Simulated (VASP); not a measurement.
# Si11BO24 (a cell with a defect) in VASP: single point with r2SCANh

Aim: the single point of Si11BO24 (a cell with a defect) with r2SCANh.

Everything below comes from runs of VASP 6.6.1. Logs are shortened: lines on timing, memory, paths and dates and some standing lists are left out, and cuts for length are marked.

## (1) The cell of the first run

The cell holds a defect, 36 atoms: a = 7.454 Å, b = 7.454 Å, c = 10.042 Å, α = 70.32°, β = 70.32°, γ = 71.37°.

## (2) Single point, r2SCANh

Input file POSCAR:

```
Si11BO24
1.0
   -2.5104095144      4.3481568267      5.5092742089
    5.0208190287      0.0000000000      5.5092742089
    5.0208190287      8.6963136534      0.0000000000
Si O B
11 24 1
Direct
    0.4049040000      0.9284293300      0.0357853300
    0.9049040000      0.4284293300      0.2857853300
    0.0000000000      0.0000000000      0.2617626700
    0.5000000000      0.5000000000      0.0117626700
    0.0950960000      0.5715706700      0.4524520000
    0.5950960000      0.0715706700      0.2024520000
    0.4049040000      0.9284293300      0.5357853300
    0.9049040000      0.4284293300      0.7857853300
    0.0000000000      0.0000000000      0.7617626700
    0.0950960000      0.5715706700      0.9524520000
    0.5950960000      0.0715706700      0.7024520000
    0.0622038000      0.4766467000      0.3409667000
    0.5622038000      0.9766467000      0.0909667000
    0.0640233200      0.8081605100      0.3886982900
    0.5640233200      0.3081605100      0.1386982900
    0.1820486300      0.0234685400      0.1161971300
    0.6820486300      0.5234685400      0.3661971300
    0.3179513700      0.4765314600      0.4689557200
    0.8179513700      0.9765314600      0.2189557200
    0.4359766800      0.6918394900      0.0747902100
    0.9359766800      0.1918394900      0.3247902100
    0.4377962000      0.0233533000      0.3603919500
    0.9377962000      0.5233533000      0.1103919500
    0.0622038000      0.4766467000      0.8409667000
    0.5622038000      0.9766467000      0.5909667000
    0.0640233200      0.8081605100      0.8886982900
    0.5640233200      0.3081605100      0.6386982900
    0.1820486300      0.0234685400      0.6161971300
    0.6820486300      0.5234685400      0.8661971300
    0.3179513700      0.4765314600      0.9689557200
    0.8179513700      0.9765314600      0.7189557200
    0.4359766800      0.6918394900      0.5747902100
    0.9359766800      0.1918394900      0.8247902100
    0.4377962000      0.0233533000      0.8603919500
    0.9377962000      0.5233533000      0.6103919500
    0.5000000000      0.5000000000      0.5117626700
```

Input file INCAR.step1:

```
SYSTEM = Si11BO24
PREC     = Accurate       ! precision mode
ENCUT    = 580            ! plane-wave cutoff, eV
EDIFF    = 1E-5           ! SCF threshold, eV
ISMEAR   = -1             ! smearing method
SIGMA    = 0.01           ! smearing width, eV
LREAL    = Auto         
LASPH    = .TRUE.         ! aspherical terms in the spheres
NELM     = 120            ! most SCF steps
ALGO     = Normal         ! electronic algorithm
ISIF     = 2              ! what is computed and relaxed
LWAVE    = .TRUE.         ! write WAVECAR
GGA      = PE             ! functional
NELECT   = 190.0        
NBANDS   = 120            ! bands
GGA_COMPAT= .FALSE.
```

Input file INCAR.step2:

```
SYSTEM = Si11BO24
PREC     = Accurate       ! precision mode
ENCUT    = 580            ! plane-wave cutoff, eV
EDIFF    = 1E-6           ! SCF threshold, eV
ISMEAR   = -1             ! smearing method
SIGMA    = 0.01           ! smearing width, eV
LREAL    = Auto         
LASPH    = .TRUE.         ! aspherical terms in the spheres
NELM     = 120            ! most SCF steps
ALGO     = Normal         ! electronic algorithm
ISIF     = 2              ! what is computed and relaxed
LWAVE    = .FALSE.        ! write WAVECAR
LCHARG   = .TRUE.         ! write CHGCAR
METAGGA  = R2SCAN         ! meta-GGA
LHFCALC  = .TRUE.         ! exact exchange
AEXX     = 0.1            ! exact-exchange fraction
LMIXTAU  = .TRUE.       
PRECFOCK = Fast         
LELF     = .TRUE.         ! ELF
LVHAR    = .TRUE.       
ISTART   = 1            
NELECT   = 190.0        
NBANDS   = 120            ! bands
GGA_COMPAT= .FALSE.
```

Input file KPOINTS:

```
Automatic mesh
0
Gamma
  1 1 1
  0.25 0.25 0.25
```

Potentials or basis: VASP PAW PBE potentials, release 64 (Si, O, B).

On the command line:

```sh
$ cat potpaw_PBE.64/Si/POTCAR potpaw_PBE.64/O/POTCAR potpaw_PBE.64/B/POTCAR > POTCAR
$ cp INCAR.step1 INCAR
$ mpirun -np 1 vasp_std > vasp.out
$ cp INCAR.step2 INCAR
$ mpirun -np 1 vasp_std > vasp.out
```

OUTCAR:

```text
SYSTEM = Si11BO24
   PREC = Accurate
   ENCUT = 580
   EDIFF = 1E-6
   ISMEAR = -1
   LREAL = Auto
   LASPH = .TRUE.
   NELM = 120
   ISIF = 2
   METAGGA = R2SCAN
   LHFCALC = .TRUE.
   AEXX = 0.1
   PRECFOCK = Fast
   ISTART = 1
   NELECT = 190.0

 ion  position               nearest neighbor table
   1  0.405  0.928  0.036-  34 1.63  16 1.63  20 1.63  13 1.63   4 3.12  11 3.12   3 3.12   6 3.12

   2  0.905  0.428  0.286-  23 1.63  17 1.63  21 1.63  12 1.63   3 3.12  10 3.12   5 3.12
   3  0.000  0.000  0.262-  14 1.63  21 1.63  19 1.63  16 1.63   2 3.12   5 3.12   6 3.12   1 3.12

   4  0.500  0.500  0.012-  15 1.63  20 1.63  30 1.63  29 1.63   1 3.12   6 3.12  10 3.12   8 3.12

   5  0.095  0.572  0.452-  12 1.63  18 1.63  14 1.63  35 1.63   3 3.12   8 3.12   2 3.12
   6  0.595  0.072  0.202-  13 1.63  19 1.63  15 1.63  22 1.63   4 3.12   7 3.12   3 3.12   1 3.12

   7  0.405  0.928  0.536-  22 1.63  28 1.63  32 1.63  25 1.63   6 3.12   9 3.12  11 3.12
   8  0.905  0.428  0.786-  35 1.63  29 1.63  33 1.63  24 1.63   9 3.12   5 3.12   4 3.12  10 3.12

   9  0.000  0.000  0.762-  26 1.63  33 1.63  31 1.63  28 1.63   8 3.12  10 3.12  11 3.12   7 3.12

  10  0.095  0.572  0.952-  24 1.63  30 1.63  26 1.63  23 1.63   9 3.12   2 3.12   4 3.12   8 3.12

  11  0.595  0.072  0.702-  25 1.63  31 1.63  27 1.63  34 1.63   1 3.12   9 3.12   7 3.12
  12  0.062  0.477  0.341-   5 1.63   2 1.63
  13  0.562  0.977  0.091-   6 1.63   1 1.63
  14  0.064  0.808  0.389-   3 1.63   5 1.63
  15  0.564  0.308  0.139-   4 1.63   6 1.63
  16  0.182  0.023  0.116-   1 1.63   3 1.63
  17  0.682  0.523  0.366-   2 1.63  36 1.63
[... 16 lines left out ...]
  34  0.438  0.023  0.860-   1 1.63  11 1.63
  35  0.938  0.523  0.610-   8 1.63   5 1.63
  36  0.500  0.500  0.512-  27 1.63  32 1.63  18 1.63  17 1.63

  LATTYP: Found a base centered monoclinic cell.
 ALAT       =    12.1085520585
 B/A-ratio  =     0.7181959999
 C/A-ratio  =     0.8293013078
 COS(beta)  =    -0.4146506539

  Lattice vectors:

 A1 = (   2.5104095144,  -4.3481568267,  -5.5092742089)
 A2 = (  -5.0208190287,   0.0000000000,  -5.5092742089)
 A3 = (   5.0208190287,   8.6963136534,   0.0000000000)

Analysis of symmetry for initial positions (statically):
=====================================================================
 Subroutine PRICEL returns:
 Original cell was already a primitive cell.

 Routine SETGRP: Setting up the symmetry group for a
 base centered monoclinic supercell.

 Subroutine GETGRP returns: Found  1 space group operations
 (whereof  1 operations were pure point group operations)
 out of a pool of  4 trial point group operations.

The static configuration has the point symmetry C_1 .

Analysis of symmetry for dynamics (positions and initial velocities):
=====================================================================
 Subroutine PRICEL returns:
 Original cell was already a primitive cell.

 Routine SETGRP: Setting up the symmetry group for a
 base centered monoclinic supercell.

 Subroutine GETGRP returns: Found  1 space group operations
 (whereof  1 operations were pure point group operations)
 out of a pool of  4 trial point group operations.

The dynamic configuration has the point symmetry C_1 .

 Subroutine INISYM returns: Found  1 space group operations
 (whereof  1 operations are pure point group operations),
 and found     1 'primitive' translations

----------------------------------------------------------------------------------------

                                     Primitive cell

  volume of cell :     481.0987

  direct lattice vectors                    reciprocal lattice vectors
    -2.510409514  4.348156827  5.509274209    -0.099585346  0.057495626  0.090756056
     5.020819029  0.000000000  5.509274209     0.099585346 -0.057495626  0.090756056
     5.020819029  8.696313653  0.000000000     0.049792673  0.086243439 -0.045378028

  length of vectors
     7.453906763  7.453906763 10.041638057     0.146491126  0.146491126  0.109436770

  position of ions in fractional coordinates (direct lattice)
     0.404904000  0.928429330  0.035785330
     0.904904000  0.428429330  0.285785330
     0.000000000  1.000000000  0.261762670
     0.500000000  0.500000000  0.011762670
     0.095096000  0.571570670  0.452452000
     0.595096000  0.071570670  0.202452000
[... 28 lines left out ...]
     0.937796200  0.523353300  0.610391950
     0.500000000  0.500000000  0.511762670

  ion indices of the primitive-cell ions
   primitive index   ion index
                 1           1
                 2           2
                 3           3
                 4           4
                 5           5
                 6           6
[... 28 lines left out ...]
                35          35
                36          36

----------------------------------------------------------------------------------------

 KPOINTS: Automatic mesh

Automatic generation of k-mesh.
 Grid dimensions read from file:
 generate k-points for:    1    1    1

 Generating k-lattice:

  Cartesian coordinates                     Fractional coordinates (reciprocal lattice)
    -0.099585346  0.057495626  0.090756056     1.000000000  0.000000000  0.000000000
     0.099585346 -0.057495626  0.090756056     0.000000000  1.000000000 -0.000000000
     0.049792673  0.086243439 -0.045378028     0.000000000  0.000000000  1.000000000

  Length of vectors
     0.146491126  0.146491126  0.109436770

  Shift w.r.t. Gamma in fractional coordinates (k-lattice)
     0.250000000  0.250000000  0.250000000

 Subroutine IBZKPT returns following result:
 ===========================================

 Found      1 irreducible k-points:

 Following reciprocal coordinates:
            Coordinates               Weight
  0.250000  0.250000  0.250000      2.000000
   k-points           NKPTS =      1   k-points in BZ     NKDIM =      2   number of bands    NBANDS=    120
   number of dos      NEDOS =    301   number of ions     NIONS =     36
   total plane-waves  NPLWV = 288000
   dimension x,y,z NGX =    60 NGY =   60 NGZ =   80
   dimension x,y,z NGXF=   120 NGYF=  120 NGZF=  160
   ions per type =              11  24   1
   NGX,Y,Z   is equivalent  to a cutoff of  13.38, 13.38, 13.24 a.u.
   NGXF,Y,Z  is equivalent  to a cutoff of  26.76, 26.76, 26.49 a.u.
 SYSTEM =  Si11BO24
   PREC   = accura    normal or accurate (medium, high low for compatibility)
   ISTART =      1    job   : 0-new  1-cont  2-samecut
   ICHARG =      0    charge: 1-file 2-atom 10-const
   ISPIN  =      1    spin polarized calculation?
   LNONCOLLINEAR =      F non collinear calculations
   LSORBIT =      F    spin-orbit coupling
   LASPH  =      T    aspherical Exc in radial PAW
   ENCUT  =  580.0 eV  42.63 Ry    6.53 a.u.  14.64 14.64 19.72*2*pi/ulx,y,z
   NELM   =    120;   NELMIN=  2; NELMDL=  0     # of ELM steps
   EDIFF  = 0.1E-05   stopping-criterion for ELM
   LREAL  =      T    real-space projection
   EDIFFG = 0.1E-04   stopping-criterion for IOM
   NSW    =      0    number of steps for IOM
   IBRION =     -1    ionic relax: 0-MD 1-quasi-New 2-CG
   NFREE  =      0    steps in history (QN), initial steepest desc. (CG)
   ISIF   =      2    stress and relaxation
   ISYM   =      3    0-nonsym 1-usesym 2-fastsym
   POTIM  = 0.5000    time-step for ionic-motion
   TEBEG  =    0.0;   TEEND  =   0.0 temperature during run
   PSTRESS=    0.0 pullay stress
   NELECT =     190.0000    total number of electrons
   NUPDOWN=      -1.0000    fix difference up-down
   EMIN   =  10.00;   EMAX   =-10.00  energy-range for DOS
   EFERMI =   0.00;   METHOD = LEGACY
   ISMEAR =    -1;   SIGMA  =   0.01  broadening in eV -4-tet -1-fermi 0-gaus
   EFERMI_NEDOS =   21; number of points for ismear=-14 and -15
   IALGO  =     38    algorithm
   IMIX   =      1    mixing-type and parameters
     AMIX     =   0.40;   BMIX     =  1.00
     AMIX_MAG =   1.60;   BMIX_MAG =  1.00
  volume/ion in A,a.u.               =      13.36        90.18
  Fermi-wavevector in a.u.,A,eV,Ry     =   1.201106  2.269761 19.628519  1.442655
  Thomas-Fermi vector in A             =   2.336924
   LORBIT       =      0    0 simple, 1 ext, 2 COOP (PROOUT), +10 PAW based schemes
   METAGGA = R2SCAN    functional components
   LHFCALC =     T    Hartree Fock is set to
   PRECFOCK=fast      Normal, Fast or Accurate (Low or Medium for compatibility)
   ENCUT4O =  -1.0   cutoff for four orbital integrals eV
   NKREDX  =     1    reduce k-point grid by
   NKREDY  =     1    reduce k-point grid by
   NKREDZ  =     1    reduce k-point grid by
   AEXX    =    0.1000 exact exchange contribution
   HFSCREEN=    0.0000 screening length (either q_TF or 0.3 A-1)
   HFSCREENC=   0.0000 screening length for correlation (either q_TF or 0.3 A-1)
   ENCUTFOCK=  -1.0 apply spherical cutoff to Coloumb kernel
   IVDW    =     0    specifies the selected vdW correction
   LEPSILON=     F    determine dielectric tensor
   LRPA    =     F    only Hartree local field effects (RPA)
 non-spin polarized calculation
  energy-cutoff  :      580.00
  volume of cell :      481.10
 maximum number of plane-waves:     15266
 NGX is ok and might be reduce to    60

 number of electron     190.0000000 magnetization

 Free energy of the ion-electron system (eV)
  ---------------------------------------------------
  ext. energy  EPLUGINS =         0.00000000
  ---------------------------------------------------
  free energy    TOTEN  =      -375.54337029 eV

  energy without entropy =     -375.54337029  energy(sigma->0) =     -375.54337029

 E-fermi :  -0.5559     XC(G=0):  -8.4923

 val. band max:       -0.7840897647   @ k =   0.2500   0.2500   0.2500
 cond. band min:      -0.3260445716   @ k =   0.2500   0.2500   0.2500
 fundamental gap:      0.4580451931
 Fermi energy:        -0.5558567229

 k-point     1 :       0.2500    0.2500    0.2500
  band No.  band energies     occupation
      1     -21.3834      2.00000
      2     -21.0399      2.00000
      3     -20.9883      2.00000
      4     -20.8225      2.00000
      5     -20.7586      2.00000
      6     -20.7171      2.00000
[... 99 lines left out ...]
    106      10.1262      0.00000
    107      10.1776      0.00000
 [bands above 107 left out]

------------------------ aborting loop because EDIFF is reached ----------------------------------------

  FORCE on cell =-STRESS in cart. coord.  units (eV):
  Direction    XX          YY          ZZ          XY          YZ          ZX
  --------------------------------------------------------------------------------------
  -------------------------------------------------------------------------------------
  Total      -34.6152223    -34.3781780    -35.6598915      0.1353953     -0.1157532     -0.0828416
  in kB     -115.2772375   -114.4878215   -118.7562437      0.4508997     -0.3854866     -0.2758829
  external PRESSURE =    -116.1737675 kB  Pullay stress =       0.0000000 kB

 VOLUME and BASIS-vectors are now :
 -----------------------------------------------------------------------------
  energy-cutoff  :      580.00
  volume of cell :      481.10
      direct lattice vectors                 reciprocal lattice vectors
    -2.510409514  4.348156827  5.509274209    -0.099585346  0.057495626  0.090756056
     5.020819029  0.000000000  5.509274209     0.099585346 -0.057495626  0.090756056
     5.020819029  8.696313653  0.000000000     0.049792673  0.086243439 -0.045378028

 POSITION                                       TOTAL-FORCE (eV/Angst)
 -----------------------------------------------------------------------------------
      3.82467      2.07179      7.34570         0.066962      0.181506     -0.031857
      1.31426      6.41994      7.34570        -0.224620     -0.028978     -0.348110
      1.31426      2.27637      0.00000        -0.034755     -0.067115      0.082786
      1.31426      2.27637      5.50927         0.113539     -0.008067     -0.048106
      4.90270      4.34816      3.67285         0.268747      0.043631      0.279532
     -0.11812      4.34816      3.67285        -0.105724     -0.102155     -0.091705
[... 28 lines left out ...]
      3.33808      9.38584      8.04987        -0.266296      0.275847      0.238693
      3.82467      6.62453      5.50927        -0.042711      0.112035      0.013006
 -----------------------------------------------------------------------------------
    total drift:                                0.003376      0.009174      0.002941

  FREE ENERGIE OF THE ION-ELECTRON SYSTEM (eV)
  ---------------------------------------------------
  free  energy   TOTEN  =      -375.5433702942 eV

  energy  without entropy=     -375.5433702941  energy(sigma->0) =     -375.54337029
```

It took 41 min on 1 thread of Intel Xeon 8259CL, shared host; peak memory 0.78 GiB.

Results:

- Free energy: -375.5434 eV
- Largest force: 3.616 eV/Å

Forces on the atoms (eV/Å):
```
Si   0.067  0.182 -0.032
Si  -0.225 -0.029 -0.348
Si  -0.035 -0.067  0.083
Si   0.114 -0.008 -0.048
Si   0.269  0.044  0.280
Si  -0.106 -0.102 -0.092
Si  -0.276 -0.400  0.061
Si   0.108  0.126 -0.030
Si   0.157  0.280 -0.076
Si  -0.146 -0.022  0.117
Si   0.187 -0.025  0.073
O    0.440  0.022 -0.115
O    0.390 -0.055 -0.125
O   -0.220 -0.274 -0.218
O   -0.197 -0.228 -0.109
O   -0.079  0.326 -0.161
O    2.483  1.115 -2.364
O   -0.287  2.604  2.458
O    0.314  0.099  0.170
O   -0.159 -0.363  0.158
O   -0.134 -0.297  0.167
O   -0.107  0.285  0.196
O   -0.164  0.333  0.052
O    0.354 -0.106 -0.206
O    0.165 -0.129 -0.253
O   -0.181 -0.383 -0.120
O    0.910 -3.141  1.543
O   -0.200  0.313 -0.112
O   -0.190  0.323 -0.101
O    0.343  0.062  0.099
O    0.330 -0.062  0.110
O   -3.065 -0.595 -1.646
O   -0.233 -0.362  0.156
O   -0.317  0.148  0.183
O   -0.266  0.276  0.239
B   -0.043  0.112  0.013
```

Caveat: the k points lie up to 0.92 Å⁻¹ apart, too coarse for converged energies, forces and pressures; the cell carries a net charge on a neutralising background, which shifts energy and pressure; the cell is charged against a uniform background, so pressure and absolute levels hang on convention; the PAW data sets were made with another functional, which shifts forces and pressure a little.
